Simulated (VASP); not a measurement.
Ta2O5, 7 atoms in the cell. Symmetry: C2, No. 5, monoclinic system. Conventional cell: a = 5.895 Å, b = 5.101 Å, c = 5.743 Å, α = 90.00°, β = 117.33°, γ = 90.00°. Ta (site symmetry 1) has 7 O at 1.90 to 2.31 Å within 2.5 Å. Within 2.6 Å of O (site symmetry 1) lie 3 Ta at 1.93 to 2.27 Å and 5 O at 2.25 to 2.50 Å. O (site symmetry 1) has 2 Ta at 1.90 to 1.98 Å and 6 O at 2.36 to 2.67 Å within 2.7 Å. O (site symmetry 2) has 4 Ta at 2.15 to 2.31 Å and 6 O at 2.29 to 2.56 Å within 2.8 Å.  This cell differs from its parent crystal: strain -0.0050 x Voigt [1, -1, 0, 0, 0, 0].

```yaml
Program: VASP 6.6.1
Task: single point
Functional: PBEsol
Potentials_or_basis: VASP PAW PBE potentials, release 64 (Ta_sv_GW, O)
Cutoff: 700 eV
k_mesh: 8 × 8 × 6
Occupations: gaussian, width 0.05 eV
Spin: no spin polarisation
Dipole_correction: no
Further_INCAR_settings: ALGO = Normal; EDIFF = 1e-06; NBANDS = 37
```

Potentials or basis: VASP PAW PBE potentials, release 64 (Ta_sv_GW, O).

Launch:

```sh
$ cat potpaw_PBE.64/Ta_sv_GW/POTCAR potpaw_PBE.64/O/POTCAR > POTCAR
$ mpirun -np 1 vasp_std > vasp.out
```

Hardware: 1 thread of Intel(R) Xeon(R) 6975P-C (Granite Rapids), on a shared host.

Question: Estimate the wall time of this run.

Answer: Wall time 5.1 min on 1 thread of Intel(R) Xeon(R) 6975P-C (Granite Rapids), on a shared host, peak memory 0.53 GiB. Counts: scf iterations 19, k points 114.
